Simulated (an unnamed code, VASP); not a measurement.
**Al3Sn2H3 in VASP and in the unnamed code**

```
CELL_PARAMETERS angstrom
5.22352 0.00000 0.00000
0.00000 5.22352 0.00000
0.00000 0.00000 5.22352
ATOMIC_POSITIONS crystal
Al 0.50000 0.00000 0.00000
Al 0.00000 0.50000 0.00000
Al 0.00000 0.00000 0.50000
Sn 0.50000 0.50000 0.50000
Sn 0.00000 0.00000 0.00000
H 0.00000 0.50000 0.50000
H 0.50000 0.00000 0.50000
H 0.50000 0.50000 0.00000
```

Alike in both runs: functional PBE; k mesh 8 × 8 × 8; occupations gaussian, width 0.1 eV; no spin polarisation.

The unnamed code relaxed the structure, and its values are those at the end. VASP's run is a single point on that final structure, the one shown.

|  | VASP | unnamed code |
| --- | --- | --- |
| version | VASP 6.6.1 | unnamed code |
| potentials or method | VASP PAW PBE potentials, release 64 (Al, Sn_d, H) | scalar-relativistic, plane waves, PAW |
| plane-wave cutoff (eV) | 520 | 420 |
| valence electrons in the cell | 40 | 40 |

VASP gave:

- gap on the k mesh at the Fermi level (eV): none
- pressure (GPa): -0.1

Estimate the unnamed code's values.

gap on the k mesh at the Fermi level (eV): none; pressure (GPa): 0.0.

A gap of «none» marks a metal or a gap that the smearing closes. The functional is the same, so the differences come from potentials, cutoffs and numerics.

Time and hardware:

- unnamed code: 34 s of wall time on 1 thread of an Arm Neoverse V1, started by `dft run input.yaml --threads 1 --pin off --max-ram 2048MiB --backend cpu --events-out ev --progress --plain --runs-dir out`.

Each run was timed once on a shared host, so it is rough. The unnamed code's time covers its whole relaxation, of 4 steps. The unnamed code was a development build.
